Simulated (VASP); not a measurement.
# Te (P3_121) in VASP: single point with PBE+D3(BJ)

Aim: the single point of Te with PBE+D3(BJ).

Program: VASP 6.6.1. These are calculated values, not measurements. Logs are shortened: lines on timing, memory, paths and dates and some standing lists are left out, and cuts for length are marked.

### Step 1. The cell of the first run

The structure is trigonal, space group P3_121 (No. 152). The conventional cell has a = 4.315 Å, b = 4.315 Å, c = 5.971 Å, α = 90.00°, β = 90.00°, γ = 120.00°. Te (site symmetry 2) has 6 Te at 2.92 to 3.35 Å within 3.8 Å.

### Step 2. Single point, PBE+D3(BJ)

INCAR reads:

```
SYSTEM = Te
PREC     = Accurate       ! precision mode
ENCUT    = 520            ! plane-wave cutoff, eV
EDIFF    = 1E-6           ! SCF threshold, eV
ISMEAR   = 0              ! smearing method
SIGMA    = 0.1            ! smearing width, eV
LREAL    = .FALSE.        ! projectors in reciprocal space
LASPH    = .TRUE.         ! aspherical terms in the spheres
NELM     = 80             ! most SCF steps
ALGO     = Normal         ! electronic algorithm
ISIF     = 2              ! what is computed and relaxed
LWAVE    = .FALSE.        ! write WAVECAR
LCHARG   = .FALSE.        ! write CHGCAR
GGA      = PE             ! functional
IVDW     = 12             ! dispersion correction
NBANDS   = 16             ! bands
```

KPOINTS reads:

```
Automatic mesh
0
G
  12 12 8
  0 0 0
```

POSCAR reads:

```
Te
1.0
    4.3150187670      0.0000000000      0.0000000000
   -2.1575093835      3.7369158700      0.0000000000
    0.0000000000      0.0000000000      5.9713195446
Te
3
Direct
    0.2851046752      0.0000000000      0.3333333333
    0.0000000000      0.2851046752      0.6666666667
    0.7148953248      0.7148953248      0.0000000000
```

Potentials or basis: VASP PAW PBE potentials, release 64 (Te).

Launch:

```
cat potpaw_PBE.64/Te/POTCAR > POTCAR
mpirun -np 1 vasp_std > vasp.out
```

OUTCAR:

```text
SYSTEM = Te
   PREC = Accurate
   ENCUT = 520
   EDIFF = 1E-6
   ISMEAR = 0
   LREAL = .FALSE.
   LASPH = .TRUE.
   NELM = 80
   ISIF = 2
   GGA = PE
   IVDW = 12
 IVDW          = 12

 ion  position               nearest neighbor table
   1  0.285  0.000  0.333-   3 2.92   2 2.92   3 3.35   3 3.35   2 3.35   2 3.35
   2  0.000  0.285  0.667-   3 2.92   1 2.92   3 3.35   3 3.35   1 3.35   1 3.35
   3  0.715  0.715  0.000-   2 2.92   1 2.92   1 3.35   2 3.35   2 3.35   1 3.35

  LATTYP: Found a hexagonal cell.
 ALAT       =     4.3150187670
 C/A-ratio  =     1.3838455560

  Lattice vectors:

 A1 = (   4.3150187670,   0.0000000000,   0.0000000000)
 A2 = (  -2.1575093835,   3.7369158700,   0.0000000000)
 A3 = (   0.0000000000,   0.0000000000,   5.9713195446)

Analysis of symmetry for initial positions (statically):
=====================================================================
 Subroutine PRICEL returns:
 Original cell was already a primitive cell.

 Routine SETGRP: Setting up the symmetry group for a
 hexagonal supercell.

 Subroutine GETGRP returns: Found  6 space group operations
 (whereof  2 operations were pure point group operations)
 out of a pool of 24 trial point group operations.

The static configuration has the point symmetry C_2 .
 The point group associated with its full space group is D_3 .

Analysis of symmetry for dynamics (positions and initial velocities):
=====================================================================
 Subroutine PRICEL returns:
 Original cell was already a primitive cell.

 Routine SETGRP: Setting up the symmetry group for a
 hexagonal supercell.

 Subroutine GETGRP returns: Found  6 space group operations
 (whereof  2 operations were pure point group operations)
 out of a pool of 24 trial point group operations.

The dynamic configuration has the point symmetry C_2 .
 The point group associated with its full space group is D_3 .

 Subroutine INISYM returns: Found  6 space group operations
 (whereof  2 operations are pure point group operations),
 and found     1 'primitive' translations

----------------------------------------------------------------------------------------

                                     Primitive cell

  volume of cell :      96.2867

  direct lattice vectors                    reciprocal lattice vectors
     4.315018767  0.000000000  0.000000000     0.231748702  0.133800176  0.000000000
    -2.157509383  3.736915870  0.000000000     0.000000000  0.267600351  0.000000000
     0.000000000  0.000000000  5.971319545     0.000000000  0.000000000  0.167467172

  length of vectors
     4.315018767  4.315018767  5.971319545     0.267600351  0.267600351  0.167467172

  position of ions in fractional coordinates (direct lattice)
[... 87 lines left out ...]
   ISIF   =      2    stress and relaxation
   ISYM   =      2    0-nonsym 1-usesym 2-fastsym
   POTIM  = 0.5000    time-step for ionic-motion
   TEBEG  =    0.0;   TEEND  =   0.0 temperature during run
   PSTRESS=    0.0 pullay stress
   NELECT =      18.0000    total number of electrons
   NUPDOWN=      -1.0000    fix difference up-down
   EMIN   =  10.00;   EMAX   =-10.00  energy-range for DOS
   EFERMI =   0.00;   METHOD = LEGACY
   ISMEAR =     0;   SIGMA  =   0.10  broadening in eV -4-tet -1-fermi 0-gaus
   EFERMI_NEDOS =   21; number of points for ismear=-14 and -15
   IALGO  =     38    algorithm
   IMIX   =      4    mixing-type and parameters
     AMIX     =   0.40;   BMIX     =  1.00
     AMIX_MAG =   1.60;   BMIX_MAG =  1.00
  volume/ion in A,a.u.               =      32.10       216.59
  Fermi-wavevector in a.u.,A,eV,Ry     =   0.936074  1.768924 11.921897  0.876235
  Thomas-Fermi vector in A             =   2.063046
   LORBIT       =      0    0 simple, 1 ext, 2 COOP (PROOUT), +10 PAW based schemes
   GGA     = PE    functional components
   LHFCALC =     F    Hartree Fock is set to
   AEXX    =    0.0000 exact exchange contribution
   IVDW    =    12    specifies the selected vdW correction
   LEPSILON=     F    determine dielectric tensor
   LRPA    =     F    only Hartree local field effects (RPA)
 non-spin polarized calculation
 Gauss-broadening in eV      SIGMA  =   0.10
  energy-cutoff  :      520.00
  volume of cell :       96.29
 maximum number of plane-waves:      2614
   NGX = 17   NGY = 17   NGZ = 23

 number of electron      17.9999999 magnetization

 Free energy of the ion-electron system (eV)
  ---------------------------------------------------
  ext. energy  EPLUGINS =         0.00000000
  ---------------------------------------------------
  free energy    TOTEN  =        -9.37619033 eV

  energy without entropy =       -9.37591937  energy(sigma->0) =       -9.37605485

 E-fermi :   6.7199     XC(G=0):  -9.3476

 val. band max:        6.6982298538   @ k =   0.3333   0.3333   0.5000
 cond. band min:       6.9312610195   @ k =   0.0000   0.0000   0.5000
 fundamental gap:      0.2330311657
 Fermi energy:         6.7198773652

 k-point     1 :       0.0000    0.0000    0.0000
  band No.  band energies     occupation
      1      -7.2010      2.00000
      2      -3.8322      2.00000
      3      -3.8322      2.00000
      4       3.7605      2.00000
      5       4.1052      2.00000
      6       4.1052      2.00000
[... 433 lines left out ...]
      3      -3.1186      2.00000
      4       2.4697      2.00000
      5       2.8465      2.00000
      6       3.5381      2.00000
[... 8 lines left out ...]
     15      12.8888      0.00000
     16      13.3983      0.00000

 [... further k-points ...]

------------------------ aborting loop because EDIFF is reached ----------------------------------------

 Edisp (eV)   -1.37011

 E8    (eV) :    -0.6294

  FORCE on cell =-STRESS in cart. coord.  units (eV):
  Direction    XX          YY          ZZ          XY          YZ          ZX
  --------------------------------------------------------------------------------------
  -------------------------------------------------------------------------------------
  Total      -0.02619    -0.02619    -0.01101     0.00000    -0.00000     0.00000
  in kB      -0.43582    -0.43582    -0.18326     0.00000    -0.00000     0.00000
  external pressure =       -0.35 kB  Pullay stress =        0.00 kB

 VOLUME and BASIS-vectors are now :
 -----------------------------------------------------------------------------
  energy-cutoff  :      520.00
  volume of cell :       96.29
      direct lattice vectors                 reciprocal lattice vectors
     4.315018767  0.000000000  0.000000000     0.231748702  0.133800176  0.000000000
    -2.157509383  3.736915870  0.000000000     0.000000000  0.267600351  0.000000000
     0.000000000  0.000000000  5.971319545     0.000000000  0.000000000  0.167467172

 POSITION                                       TOTAL-FORCE (eV/Angst)
 -----------------------------------------------------------------------------------
      1.23023      0.00000      1.99044         0.005729     -0.000000      0.000000
     -0.61512      1.06541      3.98088        -0.002864      0.004961      0.000000
      1.54239      2.67150      0.00000        -0.002864     -0.004961      0.000000
 -----------------------------------------------------------------------------------
    total drift:                                0.000000     -0.000000      0.000000

  FREE ENERGIE OF THE ION-ELECTRON SYSTEM (eV)
  ---------------------------------------------------
  free  energy   TOTEN  =       -10.7462995509 eV

  energy  without entropy=      -10.7460285885  energy(sigma->0) =      -10.74616407
```

Run time: 1.7 min. Hardware: 1 thread of Intel Xeon Platinum 8488C (Sapphire Rapids), shared host; peak memory 0.32 GiB.

Results:

* Free energy: -10.7463 eV
* Pressure: 0.0 GPa
* Largest force: 0.006 eV/Å
* Dispersion energy per atom: -0.457 eV

Forces in eV/Å, atoms in the order of the input:
```
Te   0.006  0.000  0.000
Te  -0.003  0.005  0.000
Te  -0.003 -0.005  0.000
```

Caveat: spin-orbit coupling is left out, which moves the levels of the heavy elements; pairwise dispersion overbinds metals, which lowers pressure and volume.
